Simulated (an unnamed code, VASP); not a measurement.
**One calculation of Re2Au, two programs**

```
CELL_PARAMETERS angstrom
2.81762 0.00000 0.00000
-1.40881 2.44013 0.00000
0.00000 0.00000 13.81787
ATOMIC_POSITIONS crystal
Re 0.33333 0.66667 0.57426
Re 0.66667 0.33333 0.07426
Re 0.33333 0.66667 0.92574
Re 0.66667 0.33333 0.42574
Au 0.33333 0.66667 0.25000
Au 0.66667 0.33333 0.75000
```

Alike in both runs: functional PBE; k mesh 18 × 18 × 4; occupations gaussian, width 0.1 eV; no spin polarisation.

The unnamed code relaxed the structure, and its values are those at the end. VASP's run is a single point on that final structure, the one shown.

|  | VASP | unnamed code |
| --- | --- | --- |
| version | VASP 6.6.1 | unnamed code |
| potentials or method | VASP PAW PBE potentials, release 64 (Re, Au) | scalar-relativistic, plane waves, PAW |
| plane-wave cutoff (eV) | 520 | 420 |
| valence electrons in the cell | 50 | 98 |

|  | VASP | unnamed code | unnamed code less VASP |
| --- | --- | --- | --- |
| gap on the k mesh at the Fermi level (eV) | none | none | - |
| pressure (GPa) | -0.6 | 0.0 | +0.59 |
| rms of the force components (eV/Å) | 0.045 | 0.000 | -0.0452 |

A gap of «none» marks a metal or a gap that the smearing closes. VASP's potentials hold 50 valence electrons a cell and the unnamed code's 98, so a difference there can come from the potentials and not from the codes.

Spin-orbit coupling is off throughout.

Run times:

- unnamed code: 214 s of wall time on 1 thread of an Arm Neoverse V1, started by `dft run input.yaml --threads 1 --pin off --max-ram 2560MiB --backend cpu --events-out ev --progress --plain --runs-dir out`.

Each run was timed once on a shared host, so it is rough. The unnamed code's time covers its whole relaxation, of 6 steps. The unnamed code was a development build.
